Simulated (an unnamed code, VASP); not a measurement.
# SnO in VASP and in the unnamed code

INCAR

```
SYSTEM = SnO
PREC = Accurate
ENCUT = 520
EDIFF = 1E-7
ISMEAR = -1
SIGMA = 0.02
LREAL = .FALSE.
LASPH = .TRUE.
NELM = 80
ALGO = Normal
ISIF = 2
LWAVE = .FALSE.
LCHARG = .FALSE.
GGA = PE
NBANDS = 28
```

Contents of KPOINTS:

```
Automatic mesh
0
G
  6 6 6
  0 0 0
```

POSCAR

```
SnO
1.0
    3.7926486997      0.0000000000      0.0000000000
    0.0000000000      3.7926486997      0.0000000000
    0.0000000000      0.0000000000      4.7582138802
Sn O
2 2
Direct
    0.5000000000      0.0000000000      0.2410340763
    0.0000000000      0.5000000000      0.7589659237
    0.0000000000      0.0000000000      0.0000000000
    0.5000000000      0.5000000000      0.0000000000
```

Input for the unnamed code:

```yaml
crystal:
  lattice:
    - [3.7926486997, 0.0, 0.0]
    - [0.0, 3.7926486997, 0.0]
    - [0.0, 0.0, 4.7582138802]
  atoms:
    - { symbol: Sn, position: [0.5, 0.0, 0.2410340763] }
    - { symbol: Sn, position: [0.0, 0.5, 0.7589659237] }
    - { symbol: O, position: [0.0, 0.0, 0.0] }
    - { symbol: O, position: [0.5, 0.5, 0.0] }
kpoints:
  mp_grid: { grid: [6, 6, 6] }
  band_path:
    path:
      - [[0.0, 0.0, 0.0], [0.0, 0.5, 0.0], [0.5, 0.5, 0.0], [0.0, 0.0, 0.0], [0.0, 0.0, 0.5], [0.0, 0.5, 0.5], [0.5, 0.5, 0.5], [0.0, 0.0, 0.5]]
      - [[0.0, 0.5, 0.0], [0.0, 0.5, 0.5]]
      - [[0.5, 0.5, 0.0], [0.5, 0.5, 0.5]]
    npoints: 10
hamiltonian:
  xc: pbe
scf:
  occupations: { method: fermi_dirac, width: 0.02 }
  n_extra_bands: 5
output:
  forces: true
  stress: true
  eigenvalues: true
```

Alike in both runs: task single point; functional PBE; k mesh 6 × 6 × 6; occupations fermi-dirac, width 0.02 eV; no spin polarisation.

|  | VASP | unnamed code |
| --- | --- | --- |
| version | VASP 6.6.1 | unnamed code |
| potentials or method | VASP PAW PBE potentials, release 64 (Sn_d, O) | plane waves, PAW |
| plane-wave cutoff (eV) | 520 | 420 |
| valence electrons in the cell | 40 | 40 |

```csv
,VASP,unnamed code,unnamed code less VASP
pressure (GPa),5.6,5.4,-0.27
"traceless stress, the component that is largest in VASP (GPa)",-0.60,-0.61,-0.017
rms of the force components (eV/Å),0.238,0.202,-0.0356
```

Atom by atom the forces differ by 0.036 eV/Å (rms over components). The functional is the same, so the differences come from potentials, cutoffs and numerics.

Cost of the runs:

|  | VASP | unnamed code |
| --- | --- | --- |
| wall time | not given | 1.1 s |
| run on | 1 core | 4 threads |
| processor | Intel Xeon 8259CL | AMD EPYC 9R45 (Zen 5) |
| launch command | `mpirun -np 1 vasp_std > vasp.out` | `dft run input.yaml --threads 4 --pin off --max-ram 9216MiB --backend cpu --events-out ev --progress --plain --runs-dir out` |

Each time is that of a single run on a shared host, so it is rough. A run may also have computed things that aren't shown. The unnamed code was a development build.
